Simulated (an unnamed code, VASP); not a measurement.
## MoS2: VASP beside the unnamed code

The input INCAR:

```
PREC = Accurate
ENCUT = 520
EDIFF = 1E-6
ISMEAR = 0
SIGMA = 0.15
LREAL = False
LASPH = True
NELM = 60
ALGO = Normal
ISIF = 2
LWAVE = False
LCHARG = False
GGA = PS
NBANDS = 20
```

The input KPOINTS:

```
Automatic mesh
0
Gamma
  18 18 10
```

File POSCAR:

```
MoS2
1.0
    2.9559680202      0.0000000000      0.0000000000
   -1.4779840101      2.5599433983      0.0000000000
    0.0000000000      0.0000000000      6.9162889658
Mo S
1 2
Direct
    0.0000000000      0.0000000000      0.5000000000
    0.3333333333      0.6666666667      0.2410625189
    0.6666666667      0.3333333333      0.7589374811
```

Input for the unnamed code:

```yaml
crystal:
  lattice:
    - [2.9559680202, 0.0, 0.0]
    - [-1.4779840101, 2.5599433983, 0.0]
    - [0.0, 0.0, 6.9162889658]
  atoms:
    - { symbol: Mo, position: [0.0, 0.0, 0.5] }
    - { symbol: S, position: [0.3333333333, 0.6666666667, 0.2410625189] }
    - { symbol: S, position: [0.6666666667, 0.3333333333, 0.7589374811] }
basis:
  ecutwfc: 420
kpoints:
  mp_grid: { grid: [18, 18, 10] }
hamiltonian:
  xc: pbesol
scf:
  occupations: { method: gaussian, width: 0.15 }
output:
  forces: true
  stress: true
  eigenvalues: true
```

Alike in both runs: task single point; functional PBEsol; k mesh 18 × 18 × 10; occupations gaussian, width 0.15 eV; no spin polarisation.

|  | VASP | unnamed code |
| --- | --- | --- |
| version | VASP 6.6.1 | unnamed code |
| potentials or method | VASP PAW PBE potentials, release 64 (Mo_sv, S) | scalar-relativistic, plane waves, PAW |
| plane-wave cutoff (eV) | 520 | 420 |
| valence electrons in the cell | 26 | 26 |

The unnamed code gave:

| Property | Result |
| --- | --- |
| gap on the k mesh at the Fermi level (eV) | none |
| pressure (GPa) | -2.5 |
| traceless stress, the component that is largest in VASP (GPa) | -16.76 |
| rms of the force components (eV/Å) | 0.842 |

Problem. Which values does VASP return?

Solution. gap on the k mesh at the Fermi level (eV): none; pressure (GPa): -2.4; traceless stress, the component that is largest in VASP (GPa): -16.80; rms of the force components (eV/Å): 0.839.

VASP's potentials were made for PBE, not for PBEsol. Atom by atom the forces differ by 0.003 eV/Å (rms over components). A gap of «none» marks a metal or a gap that the smearing closes. With one functional, cell and mesh, what is left measures potentials, basis and numerics.

How long it took:

- unnamed code: 14 s of wall time on 1 thread of an Arm Neoverse V1, started by `dft run input.yaml --threads 1 --pin off --max-ram 2560MiB --backend cpu --events-out ev --progress --plain --runs-dir out`.

Each time is that of a single run on a shared host, so it is rough. A time includes anything else that the run computed. The unnamed code was a development build. These times show the scale of the cost.
